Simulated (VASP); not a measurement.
LaFeO2:

```
CELL_PARAMETERS angstrom
4.08404 -0.01166 0.01062
-0.01166 4.06280 0.01345
0.00924 0.01171 3.53270
ATOMIC_POSITIONS crystal
La 0.49226 0.46457 0.55329
Fe 0.00214 0.98149 0.05035
O 0.52745 0.97796 0.98445
O 0.04569 0.47711 0.02565
```

Base run:

| Item | Value |
| --- | --- |
| Program | VASP 6.6.1 |
| Functional | r2SCAN |
| Potentials or basis | VASP PAW PBE potentials, release 64 (La, Fe, O) |
| Cutoff | 520 eV |
| k mesh | 5 × 5 × 5 |
| Occupations | fermi-dirac, width 0.1 eV |
| Spin | no spin polarisation |
| Hubbard terms | Fe d U = 2.59 eV, J = 0.56 eV |

Its results: pressure -13.5 GPa; largest force 1.207 eV/Å.

Task: The run is repeated on the same cell with these changes: spin from no spin polarisation to collinear spin, ferrimagnetic start; further incar settings from ALGO = Normal; EDIFF = 1e-06; NBANDS = 24 to ALGO = Normal; EDIFF = 1e-06. What comes out?

Result: Pressure -4.5 GPa; net moment 3.28 μB per cell; site moments La -0.08; Fe +3.42; O +0.06 μB; largest force 1.094 eV/Å.

Caveats: the PAW data sets were made with another functional, which shifts forces and pressure a little; an odd number of electrons without spin polarisation forces a metal (some runs); a magnetic or distorted state may lie lower (some runs); U without spin polarisation on a metal has little footing (some runs); a cell with one magnetic atom can't hold antiferromagnetic order, which such compounds often take (some runs); tetrahedron occupations give inexact forces and stress in metals (some runs).

Of two timed runs behind this (r2SCAN+U single point; inputs of 4 atoms), the shorter took 6.2 min of wall time and the longer 11 min, on one MPI rank of AMD EPYC 9R14 (Zen 4). Launch command: `mpirun -np 1 vasp_std > vasp.out`. The hosts were shared, so the times are rough.
